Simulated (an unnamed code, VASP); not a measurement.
# One calculation of BaTiO3, two programs

```
Ba Ti O
1.0
     2.90328    1.67621    2.41644
    -2.90328    1.67621    2.41644
     0.00000   -3.35242    2.41644
Ba Ti O
1 1 3
Direct
  0.00268 0.00268 0.00268
  0.51280 0.51280 0.51280
  0.49032 0.49032 0.98258
  0.49032 0.98258 0.49032
  0.98258 0.49032 0.49032
```

Change from the starting cell: strain +0.015 along x and y, +0.030 along z, atoms carried along.

Alike in both runs: task single point; functional PBE; k mesh 6 × 6 × 6; occupations gaussian, width 0.05 eV; no spin polarisation; Hubbard terms Ti d U = 4.0 eV.

|  | VASP | unnamed code |
| --- | --- | --- |
| version | VASP 6.6.1 | unnamed code |
| potentials or method | VASP PAW PBE potentials, release 64 (Ba_sv, Ti_sv, O) | scalar-relativistic, plane waves, PAW |
| plane-wave cutoff (eV) | 520 | 420 |
| valence electrons in the cell | 40 | 40 |

```tsv
	VASP	unnamed code	unnamed code less VASP
gap on the k mesh at the Fermi level (eV)	2.46	2.47	+0.011
least direct gap on the mesh (eV)	2.86	2.86	+0.002
pressure (GPa)	-5.3	-8.0	-2.77
traceless stress, the component that is largest in VASP (GPa)	-1.90	-1.59	+0.311
rms of the force components (eV/Å)	0.013	0.218	+0.2051
```

The programs project onto different local orbitals, so the same U acts differently, and such runs can settle in different states. Atom by atom the forces differ by 0.208 eV/Å (rms over components).

Neither program's run includes spin-orbit coupling.

Run times:

- unnamed code: 5.4 s of wall time on 2 threads of an Arm Neoverse V1, started by `dft run input.yaml --threads 2 --pin off --max-ram 5120MiB --backend cpu --events-out ev --progress --plain --runs-dir out`.

Each run was timed once on a host shared with other jobs, which can slow it. A run may also have computed things that aren't shown. The unnamed code was a development build. These times show the scale of the cost.
